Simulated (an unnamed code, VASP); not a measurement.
## CaSe: VASP beside the unnamed code

```xyz
2
Lattice="3.8496 0.0000 0.0000 0.0000 3.8496 0.0000 0.0000 0.0000 3.6517" Properties=species:S:1:pos:R:3 pbc="T T T"
Ca    0.0000    0.0000    0.0000
Se    1.9248    1.9248    1.8259
```

Change from the starting cell: epitaxial_xy strain +5.9%.

Alike in both runs: task single point; functional HSE06; k mesh 6 × 6 × 6; no spin polarisation.

|  | VASP | unnamed code |
| --- | --- | --- |
| version | VASP 6.6.1 | unnamed code |
| potentials or method | VASP PAW PBE potentials, release 64 (Ca_sv, Se) | plane waves, PAW |
| plane-wave cutoff (eV) | 520 | 420 |
| occupations | gaussian, width 0.01 eV | fixed |
| valence electrons in the cell | 16 | 26 |

The unnamed code gave:

| Property | Result |
| --- | --- |
| gap on the k mesh at the Fermi level (eV) | 1.14 |
| pressure (GPa) | -4.9 |
| traceless stress, the component that is largest in VASP (GPa) | 5.00 |

Question: Which values does VASP return?

Answer: gap on the k mesh at the Fermi level (eV): 1.15; pressure (GPa): -4.9; traceless stress, the component that is largest in VASP (GPa): 5.00.

VASP's potentials hold 16 valence electrons a cell and the unnamed code's 26, so a difference there can come from the potentials and not from the codes. The unnamed code's warnings: stress exchange threshold loose, stress scf threshold loose.
